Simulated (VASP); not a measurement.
B8Rh15 (a cell with a defect): single point with PBE

System: B8Rh15 (a cell with a defect).

```
Rh B
1.0
     5.47720    0.00000    0.00000
     0.00000    8.04400    0.00000
     0.00000    0.00000    7.51851
Rh B
15 8
Direct
  0.12874 0.12432 0.61679
  0.40050 0.36915 0.13033
  0.60455 0.12435 0.88460
  0.91392 0.36446 0.37380
  0.98544 0.12430 0.11496
  0.53403 0.36750 0.62946
  0.51550 0.12431 0.37256
  0.02776 0.38324 0.86688
  0.40047 0.87953 0.13024
  0.57538 0.62430 0.90058
  0.91391 0.88417 0.37384
  0.97088 0.62433 0.13382
  0.53393 0.88115 0.62950
  0.19149 0.62429 0.55615
  0.02770 0.86538 0.86683
  0.74769 0.12428 0.60150
  0.78945 0.37579 0.09224
  0.22162 0.12410 0.89747
  0.28498 0.34689 0.41527
  0.54891 0.62433 0.62893
  0.78943 0.87284 0.09226
  0.19632 0.62430 0.91171
  0.28496 0.90179 0.41525
```

```json
{"Program": "VASP 6.6.1", "Task": "single point", "Functional": "PBE", "Potentials or basis": "VASP PAW PBE potentials, release 64 (Rh_pv, B)", "Cutoff": "420 eV", "k mesh": "3 × 2 × 2", "Occupations": "gaussian, width 0.1 eV", "Spin": "no spin polarisation", "Dipole correction": "no", "Further INCAR settings": "ALGO = Normal; EDIFF = 1e-06; NBANDS = 142"}
```

```json
{"Pressure": "-20.6 GPa", "Largest force": "0.043 eV/Å", "Band gap on the k mesh": "zero (an odd number of electrons rules out a gap without spin polarisation)"}
```

Forces in eV/Å, atoms in the order of the input:
```
Rh   0.011  0.000 -0.003
Rh  -0.005 -0.001 -0.002
Rh   0.007  0.000  0.017
Rh  -0.015  0.002  0.001
Rh  -0.003  0.000  0.010
Rh   0.003 -0.009  0.004
Rh   0.006  0.000 -0.005
Rh  -0.004 -0.012 -0.005
Rh  -0.005  0.001 -0.002
Rh   0.018  0.000  0.010
Rh  -0.015 -0.002  0.001
Rh  -0.012  0.000  0.017
Rh   0.003  0.009  0.004
Rh  -0.034  0.000 -0.026
Rh  -0.004  0.012 -0.004
B   -0.006  0.000 -0.009
B   -0.004 -0.007  0.000
B    0.003  0.000 -0.003
B    0.009 -0.001  0.002
B    0.036  0.000 -0.011
B   -0.004  0.007  0.000
B    0.003  0.000  0.004
B    0.009  0.001  0.002
```

Stress tensor (GPa, compression positive):
```
-21.87   0.00   0.14
  0.00 -19.11   0.00
  0.14   0.00 -20.81
```

Levels at points of the mesh, in eV from the Fermi level:
```tsv
k point	band 122	band 123	band 124	band 125	band 126	band 127
(0.00, 0.00, 0.00)	-0.23	-0.15	-0.11	0.04	0.07	0.26
(0.00, 0.50, 0.00)	-0.22	-0.16	-0.09	-0.06	0.11	0.22
(0.00, 0.00, 0.50)	-0.28	-0.21	-0.09	0.09	0.22	0.31
(0.00, 0.50, 0.50)	-0.36	-0.22	-0.18	0.27	0.49	0.52
```

Run time: 18 min on 1 thread of Intel Xeon 8259CL (shared host), peak memory 0.42 GiB.

Caveat: the k points lie up to 0.42 Å⁻¹ apart, too coarse for converged energies and pressures of a metal.
